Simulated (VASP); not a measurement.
## SrCl2: single point with PBE

Crystal: SrCl2.

```
Sr Cl
1.0
     0.00000    3.49765    3.49765
     3.49765    0.00000    3.49765
     3.49765    3.49765    0.00000
Sr Cl
1 2
Direct
  0.00000 0.00000 0.00000
  0.25000 0.25000 0.25000
  0.75000 0.75000 0.75000
```

| Property | Result |
| --- | --- |
| Program | VASP 6.6.1 |
| Task | single point |
| Functional | PBE |
| Potentials or basis | VASP PAW PBE potentials, release 64 (Sr_sv, Cl) |
| Cutoff | 500 eV |
| k mesh | 4 × 4 × 4 |
| Occupations | gaussian, width 0.01 eV |
| Spin | no spin polarisation |

- Pressure: 0.8 GPa
- Band gap on the k mesh: 5.31 eV, indirect (least direct gap 5.51 eV)

Levels at points of the mesh, in eV from the valence-band top:
```tsv
k point	band 10	band 11	band 12	band 13	band 14	band 15
(0.00, 0.00, 0.00)	-0.33	-0.33	-0.33	5.31	6.10	6.10
(0.50, 0.00, 0.00)	-1.30	-1.04	-1.04	6.70	6.70	7.48
(0.50, 0.50, 0.00)	-0.40	-0.40	0.00	5.51	7.02	7.58
```

Wall time 39 s on 1 thread of Intel Xeon 8259CL (shared host), peak memory 0.2 GiB.

A k mesh can miss the band edges. A hybrid or GW would open this gap; PBE tends to underestimate it.
